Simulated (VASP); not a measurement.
Input of a VASP 6.6.1 run:

File INCAR:

```
PREC = Accurate
ENCUT = 520
EDIFF = 1E-6
ISMEAR = 0
SIGMA = 0.1
LREAL = F
LASPH = T
NELM = 150
ALGO = Normal
ISIF = 2
LWAVE = F
LCHARG = T
ISPIN = 2
MAGMOM = 1 1 1 0
LORBIT = 11
LMAXMIX = 4
GGA = PE
LELF = T
LVHAR = T
NBANDS = 34
```

KPOINTS

```
regular mesh
0
Gamma
  6 6 4
```

Contents of POSCAR:

```
Ti3Br
1.0
    3.0714676980      0.0000000000      0.0000000000
    0.0000000000      3.0714676980      0.0000000000
    0.0000000000      0.0000000000      7.9281852089
Ti Br
3 1
Direct
    0.0000000000      0.0000000000      0.7637088340
    0.0000000000      0.0000000000      0.2362911660
    0.5000000000      0.5000000000      0.0000000000
    0.5000000000      0.5000000000      0.5000000000
```

Potentials or basis: VASP PAW PBE potentials, release 64 (Ti_sv, Br).

Launch:

```console
$ cat potpaw_PBE.64/Ti_sv/POTCAR potpaw_PBE.64/Br/POTCAR > POTCAR
$ mpirun -np 1 vasp_std > vasp.out
```

(1) Estimate the net moment.

(2) Predict the pressure.

Results:

(1) 0.00 μB per cell.

(2) -0.1 GPa.

Cost: the PBE single point behind this (4 atoms in its input) took 3.5 min of wall time on one MPI rank of Intel Xeon 6975P-C (Granite Rapids). The host was shared with other jobs.
